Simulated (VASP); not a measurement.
# LiCl (F-43m) in VASP: settings compared, part 2 of 2

VASP 6.6.1. The steps go on from the part before.

### 3 Relaxation of cell and atoms, r2SCAN

Input file POSCAR:

```
LiCl
1.0
    0.0000000000      2.7574202021      2.7574202021
    2.7574202021      0.0000000000      2.7574202021
    2.7574202021      2.7574202021      0.0000000000
Li Cl
1 1
Direct
    0.0000000000      0.0000000000      0.0000000000
    0.2500000000      0.2500000000      0.2500000000
```

Input file INCAR.step1:

```
PREC     = Accurate       # precision mode
ENCUT    = 600            # plane-wave cutoff, eV
ISMEAR   = -1             # smearing method
SIGMA    = 0.02           # smearing width, eV
LREAL    = F              # projectors in reciprocal space
LASPH    = T              # aspherical terms in the spheres
NELM     = 100            # most SCF steps
GGA      = PE             # functional
ALGO     = Normal         # electronic algorithm
EDIFF    = 1E-4           # SCF threshold, eV
LWAVE    = T              # write WAVECAR
LCHARG   = F              # write CHGCAR
```

Input file INCAR.step2:

```
PREC     = Accurate       # precision mode
ENCUT    = 600            # plane-wave cutoff, eV
EDIFF    = 1E-6           # SCF threshold, eV
ISMEAR   = -1             # smearing method
SIGMA    = 0.02           # smearing width, eV
LREAL    = F              # projectors in reciprocal space
LASPH    = T              # aspherical terms in the spheres
NELM     = 100            # most SCF steps
ALGO     = Normal         # electronic algorithm
ISIF     = 3              # what is computed and relaxed
LWAVE    = F              # write WAVECAR
LCHARG   = F              # write CHGCAR
METAGGA  = R2SCAN         # meta-GGA
LMIXTAU  = T            
IBRION   = 2              # ionic algorithm
NSW      = 80             # ionic steps
EDIFFG   = -0.005         # ionic threshold
ISTART   = 1
```

Input file KPOINTS:

```
regular mesh
0
Gamma
  8 8 8
```

Potentials or basis: VASP PAW PBE potentials, release 64 (Li_sv, Cl).

Run with:

```
> cat potpaw_PBE.64/Li_sv/POTCAR potpaw_PBE.64/Cl/POTCAR > POTCAR
> cp INCAR.step1 INCAR
> mpirun -np 1 vasp_std > vasp.out
> cp INCAR.step2 INCAR
> mpirun -np 1 vasp_std > vasp.out
```

OUTCAR:

```text
PREC = Accurate
   ENCUT = 600
   EDIFF = 1E-6
   ISMEAR = -1
   LREAL = F
   LASPH = T
   NELM = 100
   ISIF = 3
   METAGGA = R2SCAN
   IBRION = 2
   NSW = 80
   EDIFFG = -0.005
   ISTART = 1

 ion  position               nearest neighbor table
   1  0.000  0.000  0.000-   2 2.39   2 2.39   2 2.39   2 2.39
   2  0.250  0.250  0.250-   1 2.39   1 2.39   1 2.39   1 2.39

  LATTYP: Found a face centered cubic cell.
 ALAT       =     5.5148404042

  Lattice vectors:

 A1 = (   0.0000000000,   2.7574202021,   2.7574202021)
 A2 = (   2.7574202021,   0.0000000000,   2.7574202021)
 A3 = (   2.7574202021,   2.7574202021,   0.0000000000)

Analysis of symmetry for initial positions (statically):
=====================================================================
[... 331 lines left out ...]
 Fermi energy:        -0.9723904681

 k-point     1 :       0.0000    0.0000    0.0000
  band No.  band energies     occupation
      1     -45.6282      2.00000
      2     -14.8317      2.00000
      3      -1.5180      2.00000
      4      -1.5180      2.00000
      5      -1.5180      2.00000
      6       5.2799      0.00000
      7       9.5386      0.00000
      8       9.5386      0.00000
      9       9.5389      0.00000
[... 265 lines left out ...]
 k-point    24 :      -0.3750    0.2500    0.1250
  band No.  band energies     occupation
      1     -45.6263      2.00000
      2     -14.4761      2.00000
      3      -3.3402      2.00000
      4      -2.3300      2.00000
      5      -2.0397      2.00000
      6       7.9175      0.00000
      7       8.5902      0.00000
      8      10.8099      0.00000
      9      11.1937      0.00000

 [... further k-points ...]

------------------------ aborting loop because EDIFF is reached ----------------------------------------

  FORCE on cell =-STRESS in cart. coord.  units (eV):
  Direction    XX          YY          ZZ          XY          YZ          ZX
  --------------------------------------------------------------------------------------
  -------------------------------------------------------------------------------------
  Total       -0.0017638     -0.0017638     -0.0017638      0.0000000      0.0000000     -0.0000000
  in kB       -0.0697237     -0.0697237     -0.0697237      0.0000000      0.0000000     -0.0000000
  external PRESSURE =      -0.0697237 kB  Pullay stress =       0.0000000 kB
[... 17 lines left out ...]
  FREE ENERGIE OF THE ION-ELECTRON SYSTEM (eV)
  ---------------------------------------------------
  free  energy   TOTEN  =       -12.5805312436 eV

  energy  without entropy=      -12.5805312436  energy(sigma->0) =      -12.58053124

 reached required accuracy - stopping structural energy minimisation
```

OSZICAR.step1:

```text
N       E                     dE             d eps       ncg     rms          rms(c)
DAV:   1     0.534280465794E+02    0.53428E+02   -0.45003E+03   522   0.112E+03
DAV:   2    -0.479540137121E+01   -0.58223E+02   -0.56687E+02   742   0.168E+02
DAV:   3    -0.746734476385E+01   -0.26719E+01   -0.26691E+01   622   0.452E+01
DAV:   4    -0.754171255018E+01   -0.74368E-01   -0.74319E-01   891   0.745E+00
DAV:   5    -0.754210882712E+01   -0.39628E-03   -0.39627E-03   764   0.542E-01    0.231E+00
DAV:   6    -0.741181174309E+01    0.13030E+00   -0.33858E-01   570   0.306E+00    0.174E+00
DAV:   7    -0.741506494003E+01   -0.32532E-02   -0.92292E-02   665   0.179E+00    0.101E+00
DAV:   8    -0.742682373008E+01   -0.11759E-01   -0.15593E-02   548   0.100E+00    0.170E-01
DAV:   9    -0.742716333137E+01   -0.33960E-03   -0.45052E-04   847   0.180E-01    0.776E-02
DAV:  10    -0.742760045800E+01   -0.43713E-03   -0.62308E-04   540   0.182E-01    0.250E-02
DAV:  11    -0.742760269693E+01   -0.22389E-05   -0.13463E-05   585   0.301E-02
   1 F= -.74276027E+01 E0= -.74276027E+01  d E =-.123614E-10
```

It took 6 min on 1 thread of Oxide Virtual Turin-like, shared host; peak memory 0.16 GiB.

What came out:

- Free energy: -12.5805 eV
- Relaxed volume: 20.26 Å³/atom
- Relaxed cell: a = 3.856 Å, b = 3.856 Å, c = 3.856 Å, α = 60.00°, β = 60.00°, γ = 60.00°
- Space group after relaxing (to 0.1 Å): F-43m (No. 216)
- Energy gained by relaxing: 2.0 meV/atom
- Ionic steps: 5
- Pressure after relaxing: 0.0 GPa
- Band gap on the k mesh: 6.80 eV

The path:
```tsv
step	energy change (eV)	largest force (eV/Å)	pressure (GPa)	volume (Å³)
1	0.0000	0.0000	-0.86	41.93
2	-0.0029	0.0000	-0.44	41.26
3	-0.0038	0.0000	-0.20	40.84
4	-0.0036	0.0000	0.34	40.02
5	-0.0040	0.0000	-0.01	40.53
```

Final structure:
```
CELL_PARAMETERS angstrom
0.00000 2.72634 2.72634
2.72634 0.00000 2.72634
2.72634 2.72634 0.00000
ATOMIC_POSITIONS crystal
Li 0.00000 0.00000 0.00000
Cl 0.25000 0.25000 0.25000
```

Levels at points of the mesh, in eV from the valence-band top:
```tsv
k point	band 1	band 2	band 3	band 4	band 5	band 6	band 7	band 8	band 9
(0.00, 0.00, 0.00)	-44.11	-13.31	0.00	0.00	0.00	6.80	11.06	11.06	11.06
(0.50, 0.00, 0.00)	-44.11	-13.01	-2.07	-0.30	-0.30	9.23	11.14	11.14	11.51
(0.50, 0.50, 0.00)	-44.11	-12.91	-1.67	-0.86	-0.86	7.17	10.45	14.76	15.18
```

Caveat: the cutoff is under 1.25 times the usual one of these potentials, so pressure, stress and relaxed cells hold a basis-set (Pulay) error; the structure was generated, so it needn't be the stable form of LiCl; the PAW data sets were made with another functional, which shifts forces and pressure a little.

### 4 Single point, HSE06

This run uses another cell than the first one, of 20.41 Å³/atom.

Input file POSCAR:

```
LiCl
1.0
    0.0000000000      2.7330437090      2.7330437090
    2.7330437090      0.0000000000      2.7330437090
    2.7330437090      2.7330437090      0.0000000000
Li Cl
1 1
Direct
    0.0000000000      0.0000000000      0.0000000000
    0.2500000000      0.2500000000      0.2500000000
```

Input file INCAR.step1:

```
SYSTEM = LiCl
ALGO = Normal
EDIFF = 1E-5
ENCUT = 520
GGA = PE
ISIF = 2
ISMEAR = 0
LASPH = .TRUE.
LREAL = .FALSE.
LWAVE = .TRUE.
NBANDS = 12
NELM = 100
PREC = Accurate
SIGMA = 0.01
```

Input file INCAR.step2:

```
SYSTEM = LiCl
ALGO = Normal
EDIFF = 1E-6
ENCUT = 520
GGA = PE
HFSCREEN = 0.2079
ISIF = 2
ISMEAR = 0
ISTART = 1
LASPH = .TRUE.
LCHARG = .TRUE.
LELF = .TRUE.
LHFCALC = .TRUE.
LREAL = .FALSE.
LVHAR = .TRUE.
LWAVE = .FALSE.
NBANDS = 12
NELM = 100
PREC = Accurate
PRECFOCK = Normal
SIGMA = 0.01
```

Input file KPOINTS:

```
k-points
0
G
  6 6 6
  0 0 0
```

Run with:

```
> cat potpaw_PBE.64/Li_sv/POTCAR potpaw_PBE.64/Cl/POTCAR > POTCAR
> cp INCAR.step1 INCAR
> mpirun -np 1 vasp_std > vasp.out
> cp INCAR.step2 INCAR
> mpirun -np 1 vasp_std > vasp.out
```

Wall time 16 min (1 thread of Oxide Virtual Turin-like, shared host); peak memory 0.25 GiB.

The run converged. Its results:

| Item | Value |
| --- | --- |
| Free energy | -8.4937 eV |
| Band gap on the k mesh | 7.38 eV |

Levels at points of the mesh, in eV from the valence-band top:
| k point | band 1 | band 2 | band 3 | band 4 | band 5 | band 6 | band 7 | band 8 | band 9 | band 10 |
| --- | --- | --- | --- | --- | --- | --- | --- | --- | --- | --- |
| (0.00, 0.00, 0.00) | -45.54 | -13.94 | 0.00 | 0.00 | 0.00 | 7.38 | 11.73 | 11.73 | 11.73 | 16.23 |
| (0.50, 0.00, 0.00) | -45.54 | -13.61 | -2.18 | -0.31 | -0.31 | 9.81 | 11.86 | 11.86 | 12.23 | 17.97 |
| (0.50, 0.50, 0.00) | -45.54 | -13.51 | -1.78 | -0.90 | -0.90 | 7.94 | 11.09 | 15.21 | 15.67 | 15.67 |

Caveat: the cutoff is under 1.25 times the usual one of these potentials, so pressure, stress and relaxed cells hold a basis-set (Pulay) error; the structure was generated, so it needn't be the stable form of LiCl; the PAW data sets were made with another functional, which shifts forces and pressure a little.

### 5 Single point, PBE0

This run uses another cell than the first one, of 20.41 Å³/atom.

POSCAR is that of step 4.

Input file INCAR.step1:

```
SYSTEM = LiCl
  PREC = Accurate
  ENCUT = 520
  EDIFF = 1E-5
  ISMEAR = 0
  SIGMA = 0.01
  LREAL = .False.
  LASPH = .True.
  NELM = 100
  ALGO = Normal
  ISIF = 2
  LWAVE = .True.
  NBANDS = 12
  GGA = PE
```

Input file INCAR.step2:

```
SYSTEM = LiCl
  PREC = Accurate
  ENCUT = 520
  EDIFF = 1E-6
  ISMEAR = 0
  SIGMA = 0.01
  LREAL = .False.
  LASPH = .True.
  NELM = 100
  ALGO = Normal
  ISIF = 2
  LWAVE = .False.
  LCHARG = .True.
  GGA = PE
  LHFCALC = .True.
  AEXX = 0.25
  PRECFOCK = Normal
  LELF = .True.
  LVHAR = .True.
  NBANDS = 12
  ISTART = 1
```

Input file KPOINTS:

```
Automatic mesh
0
Gamma
  6 6 6
  0 0 0
```

Potentials or basis: VASP PAW PBE potentials, release 64 (Li_sv, Cl).

Run with:

```
> cat potpaw_PBE.64/Li_sv/POTCAR potpaw_PBE.64/Cl/POTCAR > POTCAR
> cp INCAR.step1 INCAR
> mpirun -np 1 vasp_std > vasp.out
> cp INCAR.step2 INCAR
> mpirun -np 1 vasp_std > vasp.out
```

OUTCAR:

```text
SYSTEM = LiCl
   PREC = Accurate
   ENCUT = 520
   EDIFF = 1E-6
   ISMEAR = 0
   LREAL = .False.
   LASPH = .True.
   NELM = 100
   ISIF = 2
   GGA = PE
   LHFCALC = .True.
   AEXX = 0.25
   PRECFOCK = Normal
   ISTART = 1

 ion  position               nearest neighbor table
   1  0.000  0.000  0.000-   2 2.37   2 2.37   2 2.37   2 2.37
   2  0.250  0.250  0.250-   1 2.37   1 2.37   1 2.37   1 2.37

  LATTYP: Found a face centered cubic cell.
 ALAT       =     5.4660874180

  Lattice vectors:

 A1 = (   0.0000000000,   2.7330437090,   2.7330437090)
 A2 = (   2.7330437090,   0.0000000000,   2.7330437090)
 A3 = (   2.7330437090,   2.7330437090,   0.0000000000)

Analysis of symmetry for initial positions (statically):
=====================================================================
 Subroutine PRICEL returns:
 Original cell was already a primitive cell.

 Routine SETGRP: Setting up the symmetry group for a
 face centered cubic supercell.

 Subroutine GETGRP returns: Found 24 space group operations
 (whereof 24 operations were pure point group operations)
 out of a pool of 48 trial point group operations.

[... 174 lines left out ...]
      4      -2.5407      2.00000
      5      -2.5407      2.00000
      6       5.5761      0.00000
      7       9.9603      0.00000
      8       9.9603      0.00000
      9       9.9603      0.00000
     10      14.4820      0.00000
     11      14.4820      0.00000
     12      17.4906      0.00000
[... 211 lines left out ...]
 k-point    16 :      -0.3333    0.5000    0.1667
  band No.  band energies     occupation
      1     -48.1077      2.00000
      2     -16.0766      2.00000
      3      -4.1744      2.00000
      4      -3.6659      2.00000
      5      -3.5594      2.00000
      6       7.1599      0.00000
      7      10.0310      0.00000
      8      11.4760      0.00000
      9      12.3471      0.00000
     10      14.0887      0.00000
     11      16.5122      0.00000
     12      17.1007      0.00000

------------------------ aborting loop because EDIFF is reached ----------------------------------------

  FORCE on cell =-STRESS in cart. coord.  units (eV):
  Direction    XX          YY          ZZ          XY          YZ          ZX
  --------------------------------------------------------------------------------------
  -------------------------------------------------------------------------------------
  Total        0.0219085      0.0219085      0.0219085      0.0000000      0.0000000      0.0000000
  in kB        0.8597147      0.8597147      0.8597147      0.0000000      0.0000000      0.0000000
  external PRESSURE =       0.8597147 kB  Pullay stress =       0.0000000 kB

 VOLUME and BASIS-vectors are now :
 -----------------------------------------------------------------------------
  energy-cutoff  :      520.00
  volume of cell :       40.83
      direct lattice vectors                 reciprocal lattice vectors
     0.000000000  2.733043709  2.733043709    -0.182946214  0.182946214  0.182946214
     2.733043709  0.000000000  2.733043709     0.182946214 -0.182946214  0.182946214
     2.733043709  2.733043709  0.000000000     0.182946214  0.182946214 -0.182946214

 POSITION                                       TOTAL-FORCE (eV/Angst)
 -----------------------------------------------------------------------------------
      0.00000      0.00000      0.00000        -0.000000     -0.000000     -0.000000
      1.36652      1.36652      1.36652         0.000000      0.000000      0.000000
 -----------------------------------------------------------------------------------
    total drift:                                0.000003     -0.000000      0.000001

  FREE ENERGIE OF THE ION-ELECTRON SYSTEM (eV)
  ---------------------------------------------------
  free  energy   TOTEN  =        -9.0120336243 eV

  energy  without entropy=       -9.0120336243  energy(sigma->0) =       -9.01203362
```

OUTCAR.step1:

```text
SYSTEM = LiCl
   PREC = Accurate
   ENCUT = 520
   EDIFF = 1E-5
   ISMEAR = 0
   LREAL = .False.
   LASPH = .True.
[... 451 lines left out ...]
      0.00000      0.00000      0.00000         0.000000      0.000000      0.000000
      1.36652      1.36652      1.36652        -0.000000     -0.000000     -0.000000
 -----------------------------------------------------------------------------------
    total drift:                                0.000000      0.000000      0.000000

  FREE ENERGIE OF THE ION-ELECTRON SYSTEM (eV)
  ---------------------------------------------------
  free  energy   TOTEN  =        -7.4251362627 eV

  energy  without entropy=       -7.4251362627  energy(sigma->0) =       -7.42513626
```

Wall time 13 min (1 thread of Oxide Virtual Turin-like, shared host); peak memory 0.15 GiB.

Results:

* Free energy: -9.0120 eV
* Band gap on the k mesh: 8.12 eV

Levels at points of the mesh, in eV from the valence-band top:
```tsv
k point	band 2	band 3	band 4	band 5	band 6	band 7	band 8	band 9
(0.00, 0.00, 0.00)	-13.97	0.00	0.00	0.00	8.12	12.50	12.50	12.50
(0.50, 0.00, 0.00)	-13.64	-2.21	-0.32	-0.32	10.56	12.64	12.64	12.98
(0.50, 0.50, 0.00)	-13.54	-1.80	-0.91	-0.91	8.68	11.85	15.98	16.45
```

Caveat: the cutoff is under 1.25 times the usual one of these potentials, so pressure, stress and relaxed cells hold a basis-set (Pulay) error; the structure was generated, so it needn't be the stable form of LiCl; the PAW data sets were made with another functional, which shifts forces and pressure a little.

### 6 The runs side by side

```tsv
task	level	potentials or basis	cell	k mesh	cutoff (eV)	smearing	grid for exact exchange (PRECFOCK)	share of exact exchange	screening parameter	gap on the mesh (eV)	pressure (GPa)	relaxed volume (Å³/atom)
relaxation of cell and atoms	LDA	VASP PAW LDA potentials, release 64 (Li_sv, Cl)	relaxed from a = 3.900 Å, angles 60.0°, 2 atoms	8 × 8 × 8	600	fermi-dirac 0.02 eV	-	-	-	5.94	0.0	18.80
relaxation of cell and atoms	r2SCAN	VASP PAW PBE potentials, release 64 (Li_sv, Cl)	relaxed from a = 3.900 Å, angles 60.0°, 2 atoms	8 × 8 × 8	600	fermi-dirac 0.02 eV	-	-	-	6.80	0.0	20.26
single point	HSE06	VASP PAW PBE potentials, release 64 (Li_sv, Cl)	a = 3.865 Å, angles 60.0°, 2 atoms	6 × 6 × 6	520	gaussian 0.01 eV	Normal	0.25	0.2079 1/Å	7.38	-	-
single point	PBE0	VASP PAW PBE potentials, release 64 (Li_sv, Cl)	a = 3.865 Å, angles 60.0°, 2 atoms	6 × 6 × 6	520	gaussian 0.01 eV	Normal	0.25	-	8.12	-	-
```

Alike in all rows: no spin polarisation.

Caveats: the cutoff is under 1.25 times the usual one of these potentials, so pressure, stress and relaxed cells hold a basis-set (Pulay) error; the structure was generated, so it needn't be the stable form of LiCl; the PAW data sets were made with another functional, which shifts forces and pressure a little (at least some runs).

Total energies depend on the potentials used, so only differences within one code and one set of settings carry meaning.
